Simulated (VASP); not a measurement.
# SnSe (Fm-3m) in VASP: notebook, part 2 of 2

VASP 6.6.1.

## 3. Single point, LDA

This run uses another cell than the first one, of 23.02 Å³/atom.

INCAR reads:

```
ALGO = Normal
EDIFF = 1E-6
ENCUT = 500
GGA_COMPAT = F
ISIF = 2
ISMEAR = 0
LASPH = T
LCHARG = F
LREAL = F
LWAVE = F
NBANDS = 17
NELM = 120
PREC = Accurate
SIGMA = 0.01
```

KPOINTS reads:

```
k-points
0
Gamma
  8 8 8
```

POSCAR reads:

```
SnSe
1.0
    0.0000000000      2.8448017095      2.8448017095
    2.8448017095      0.0000000000      2.8448017095
    2.8448017095      2.8448017095      0.0000000000
Sn Se
1 1
Direct
    0.0000000000      0.0000000000      0.0000000000
    0.5000000000      0.5000000000      0.5000000000
```

Potentials or basis: VASP PAW LDA potentials, release 64 (Sn_d, Se).

Started as:

```sh
> cat potpaw_LDA.64/Sn_d/POTCAR potpaw_LDA.64/Se/POTCAR > POTCAR
> mpirun -np 1 vasp_std > vasp.out
```

Wall time 15 s (1 thread of AMD EPYC 7R13 (Zen 3), shared host); peak memory 0.13 GiB.

It converged, with:

```yaml
Free_energy: -9.3877 eV
Pressure: 8.2 GPa
Band_gap_on_the_k_mesh: 0.60 eV (least direct gap 0.73 eV)
```

Levels at points of the mesh, in eV from the valence-band top:
| k point | band 6 | band 7 | band 8 | band 9 | band 10 | band 11 | band 12 | band 13 | band 14 | band 15 |
| --- | --- | --- | --- | --- | --- | --- | --- | --- | --- | --- |
| (0.00, 0.00, 0.00) | -15.29 | -4.70 | -2.82 | -2.82 | -2.82 | 4.73 | 4.73 | 4.73 | 5.51 | 5.51 |
| (0.50, 0.00, 0.00) | -13.94 | -9.23 | -2.51 | -2.51 | -0.37 | 0.90 | 0.90 | 1.09 | 8.52 | 10.29 |
| (0.50, 0.50, 0.00) | -13.45 | -6.88 | -6.32 | -4.63 | -4.63 | 2.24 | 6.12 | 6.12 | 6.88 | 10.95 |

Caveat: the cell stands under pressure; semilocal functionals underestimate gaps, and a narrow one can read as zero; spin-orbit coupling is left out, which moves the levels of the heavy elements. A k mesh can miss the band edges.

## 4. Single point, LDA

This run uses another cell than the first one, of 19.39 Å³/atom.

INCAR reads:

```
  PREC = Accurate
  ENCUT = 500
  EDIFF = 1E-6
  ISMEAR = 0
  SIGMA = 0.01
  LREAL = F
  LASPH = T
  NELM = 120
  ALGO = Normal
  ISIF = 2
  LWAVE = F
  LCHARG = T
  GGA = CA
  LELF = T
  LVHAR = T
  NBANDS = 17
  GGA_COMPAT = F
```

KPOINTS reads:

```
Automatic mesh
0
Gamma
  12 12 12
```

POSCAR reads:

```
SnSe
1.0
    0.0000000000      2.6866952060      2.6866952060
    2.6866952060      0.0000000000      2.6866952060
    2.6866952060      2.6866952060      0.0000000000
Sn Se
1 1
Direct
    0.0000000000      0.0000000000      0.0000000000
    0.5000000000      0.5000000000      0.5000000000
```

Started as:

```sh
> cat potpaw_LDA.64/Sn_d/POTCAR potpaw_LDA.64/Se/POTCAR > POTCAR
> mpirun -np 1 vasp_std > vasp.out
```

Run time: 28 s. Hardware: 1 thread of Intel Xeon 8481C, shared host; peak memory 0.17 GiB.

Results (log left out):

| Property | Result |
| --- | --- |
| Free energy | -8.5614 eV |
| Pressure | 30.4 GPa |
| Band gap on the k mesh | zero (bands 10 and 11 overlap by 0.05 eV) |

Levels at points of the mesh, in eV from the Fermi level:
| k point | band 7 | band 8 | band 9 | band 10 | band 11 | band 12 | band 13 | band 14 |
| --- | --- | --- | --- | --- | --- | --- | --- | --- |
| (0.00, 0.00, 0.00) | -4.17 | -3.76 | -3.76 | -3.76 | 4.91 | 4.91 | 4.91 | 5.08 |
| (0.50, 0.00, 0.00) | -10.85 | -3.34 | -3.34 | -0.89 | 0.32 | 0.32 | 1.65 | 8.78 |
| (0.50, 0.50, 0.00) | -8.72 | -6.78 | -5.98 | -5.98 | 1.19 | 6.92 | 6.92 | 7.81 |

Caveat: the cell stands under pressure; semilocal functionals underestimate gaps, and a narrow one can read as zero; spin-orbit coupling is left out, which moves the levels of the heavy elements.

## 5. Single point, LDA

This run uses another cell than the first one, of 23.02 Å³/atom.

INCAR reads:

```
SYSTEM = SnSe
  ALGO = Normal
  EDIFF = 1E-6
  ENCUT = 500
  GGA_COMPAT = .False.
  ISIF = 2
  ISMEAR = -5
  LASPH = .True.
  LCHARG = .False.
  LREAL = .False.
  LWAVE = .False.
  NBANDS = 17
  NELM = 120
  PREC = Accurate
  SIGMA = 0.05
```

KPOINTS reads:

```
k-points
0
Gamma
  8 8 8
  0 0 0
```

POSCAR reads:

```
SnSe
1.0
    0.0000000000      2.8448017095      2.8448017095
    2.8448017095      0.0000000000      2.8448017095
    2.8448017095      2.8448017095      0.0000000000
Sn Se
1 1
Direct
    0.0000000000      0.0000000000      0.0000000000
    0.5000000000      0.5000000000      0.5000000000
```

Started as:

```sh
> cat potpaw_LDA.64/Sn_d/POTCAR potpaw_LDA.64/Se/POTCAR > POTCAR
> mpirun -np 1 vasp_std > vasp.out
```

It took 14 s on 1 thread of Intel Xeon 8481C, shared host; peak memory 0.16 GiB.

The run converged. Its results:

```yaml
Free_energy: -9.3877 eV
Pressure: 8.2 GPa
Band_gap_on_the_k_mesh: 0.60 eV (least direct gap 0.73 eV)
```

Levels at points of the mesh, in eV from the valence-band top:
| k point | band 8 | band 9 | band 10 | band 11 | band 12 | band 13 |
| --- | --- | --- | --- | --- | --- | --- |
| (0.00, 0.00, 0.00) | -2.82 | -2.82 | -2.82 | 4.73 | 4.73 | 4.73 |
| (0.50, 0.00, 0.00) | -2.51 | -2.51 | -0.37 | 0.90 | 0.90 | 1.09 |
| (0.50, 0.50, 0.00) | -6.32 | -4.63 | -4.63 | 2.24 | 6.12 | 6.12 |

Caveat: the cell stands under pressure; semilocal functionals underestimate gaps, and a narrow one can read as zero; spin-orbit coupling is left out, which moves the levels of the heavy elements.

## 6. Single point, LDA

This run uses another cell than the first one, of 21.56 Å³/atom.

INCAR reads:

```
SYSTEM = SnSe
  PREC = Accurate
  ENCUT = 500
  EDIFF = 1E-6
  ISMEAR = 0
  SIGMA = 0.01
  LREAL = .False.
  LASPH = .True.
  NELM = 120
  ALGO = Normal
  ISIF = 2
  LWAVE = .False.
  LCHARG = .True.
  GGA = CA
  LELF = .True.
  LVHAR = .True.
  NBANDS = 17
  GGA_COMPAT = .False.
```

KPOINTS reads:

```
regular mesh
0
Gamma
  8 8 8
  0 0 0
```

POSCAR reads:

```
SnSe
1.0
    0.0000000000      2.7831865459      2.7831865459
    2.7831865459      0.0000000000      2.7831865459
    2.7831865459      2.7831865459      0.0000000000
Sn Se
1 1
Direct
    0.0000000000      0.0000000000      0.0000000000
    0.5000000000      0.5000000000      0.5000000000
```

Potentials or basis: VASP PAW LDA potentials, release 64 (Sn_d, Se).

Started as:

```sh
> cat potpaw_LDA.64/Sn_d/POTCAR potpaw_LDA.64/Se/POTCAR > POTCAR
> mpirun -np 1 vasp_std > vasp.out
```

OUTCAR:

```text
SYSTEM = SnSe
   PREC = Accurate
   ENCUT = 500
   EDIFF = 1E-6
   ISMEAR = 0
   LREAL = .False.
   LASPH = .True.
   NELM = 120
   ISIF = 2
   GGA = CA

 ion  position               nearest neighbor table
   1  0.000  0.000  0.000-   2 2.78   2 2.78   2 2.78   2 2.78   2 2.78   2 2.78
   2  0.500  0.500  0.500-   1 2.78   1 2.78   1 2.78   1 2.78   1 2.78   1 2.78

  LATTYP: Found a face centered cubic cell.
 ALAT       =     5.5663730918

  Lattice vectors:

 A1 = (   0.0000000000,   2.7831865459,   2.7831865459)
 A2 = (   2.7831865459,   0.0000000000,   2.7831865459)
[... 667 lines left out ...]

  FORCE on cell =-STRESS in cart. coord.  units (eV):
  Direction    XX          YY          ZZ          XY          YZ          ZX
  --------------------------------------------------------------------------------------
  -------------------------------------------------------------------------------------
  Total        4.1171606      4.1171606      4.1171606     -0.0000000      0.0000000      0.0000000
  in kB      152.9859156    152.9859156    152.9859156     -0.0000000      0.0000000      0.0000000
  external PRESSURE =     152.9859156 kB  Pullay stress =       0.0000000 kB

 VOLUME and BASIS-vectors are now :
 -----------------------------------------------------------------------------
  energy-cutoff  :      500.00
  volume of cell :       43.12
      direct lattice vectors                 reciprocal lattice vectors
     0.000000000  2.783186546  2.783186546    -0.179650193  0.179650193  0.179650193
     2.783186546  0.000000000  2.783186546     0.179650193 -0.179650193  0.179650193
     2.783186546  2.783186546  0.000000000     0.179650193  0.179650193 -0.179650193

 POSITION                                       TOTAL-FORCE (eV/Angst)
 -----------------------------------------------------------------------------------
      0.00000      0.00000      0.00000         0.000000     -0.000000     -0.000000
      2.78319      2.78319      2.78319        -0.000000      0.000000      0.000000
 -----------------------------------------------------------------------------------
    total drift:                               -0.000000      0.000000      0.000000

  FREE ENERGIE OF THE ION-ELECTRON SYSTEM (eV)
  ---------------------------------------------------
  free  energy   TOTEN  =        -9.1761882874 eV

  energy  without entropy=       -9.1761882874  energy(sigma->0) =       -9.17618829
```

Run time: 13 s. Hardware: 1 thread of Intel Xeon 8481C, shared host; peak memory 0.16 GiB.

Results:

- Free energy: -9.1762 eV
- Pressure: 15.3 GPa
- Band gap on the k mesh: 0.50 eV (least direct gap 0.53 eV)

Caveat: the cell stands under pressure; semilocal functionals underestimate gaps, and a narrow one can read as zero; spin-orbit coupling is left out, which moves the levels of the heavy elements.

## 7. The runs side by side

| task | cell | k mesh | smearing | gap on the mesh (eV) | pressure (GPa) |
| --- | --- | --- | --- | --- | --- |
| relaxation of cell and atoms | relaxed to 8 GPa from a = 4.105 Å, angles 60.0°, 2 atoms | 8 × 8 × 8 | gaussian 0.01 eV | 0.61 | 8.0 |
| single point | a = 4.023 Å, angles 60.0°, 2 atoms | 8 × 8 × 8 | gaussian 0.01 eV | 0.60 | 8.2 |
| single point | a = 3.800 Å, angles 60.0°, 2 atoms | 12 × 12 × 12 | gaussian 0.01 eV | none | 30.4 |
| single point | a = 4.023 Å, angles 60.0°, 2 atoms | 8 × 8 × 8 | tetrahedron | 0.60 | 8.2 |
| single point | a = 3.936 Å, angles 60.0°, 2 atoms | 8 × 8 × 8 | gaussian 0.01 eV | 0.50 | 15.3 |

Alike in all rows: level LDA; potentials or basis VASP PAW LDA potentials, release 64 (Sn_d, Se); no spin polarisation; cutoff (eV) 500.

Caveats: semilocal functionals underestimate gaps, and a narrow one can read as zero; spin-orbit coupling is left out, which moves the levels of the heavy elements; the cell stands under pressure (at least some runs); the cell is relaxed towards a set pressure, so the run minimises the enthalpy, not the energy (at least some runs).

Total energies depend on the potentials used, so only differences within one code and one set of settings carry meaning.
